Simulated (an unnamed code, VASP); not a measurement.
**Two plane-wave programs on Fe**

```
CELL_PARAMETERS angstrom
2.30667 0.00000 0.00000
0.00000 2.30667 0.00000
0.00000 0.00000 2.30667
ATOMIC_POSITIONS crystal
Fe 0.00000 0.00000 0.00000
```

Alike in both runs: task relaxation of cell and atoms; functional PBE; k mesh 18 × 18 × 18; occupations fermi-dirac, width 0.1 eV; collinear spin.

|  | VASP | unnamed code |
| --- | --- | --- |
| version | VASP 6.6.1 | unnamed code |
| potentials or method | VASP PAW PBE potentials, release 64 (Fe_sv) | PAW with the unnamed code's default frozen-core files, scalar-relativistic |
| plane-wave cutoff (eV) | 690 | 420 |
| valence electrons in the cell | 16 | 16 |

```csv
,VASP,unnamed code,unnamed code less VASP
net moment per atom (μB),2.36,2.38,+0.022
size of the moment on the site where the two differ most (μB),2.29,2.36,+0.067
relaxed volume (Å³/atom),13.14,13.31,+0.171
relaxed length of the cell vector where the two differ most in proportion (Å),2.360,2.370,+0.0102
```

Site moments also hang on the region over which each program counts them.

Run times:

|  | VASP | unnamed code |
| --- | --- | --- |
| wall time | not given | 30 s |
| run on | 1 core | 1 thread |
| processor | Intel Xeon 6975P-C (Granite Rapids) | Arm Neoverse V2 |
| launch command | `mpirun -np 1 vasp_std > vasp.out` | `dft run input.yaml --threads 1 --pin off --max-ram 3072MiB --backend cpu --events-out ev --progress --plain --runs-dir out` |

Each run was timed once on a shared host, so it is rough. The unnamed code's time covers its whole relaxation, of 7 steps. The unnamed code was a development build.
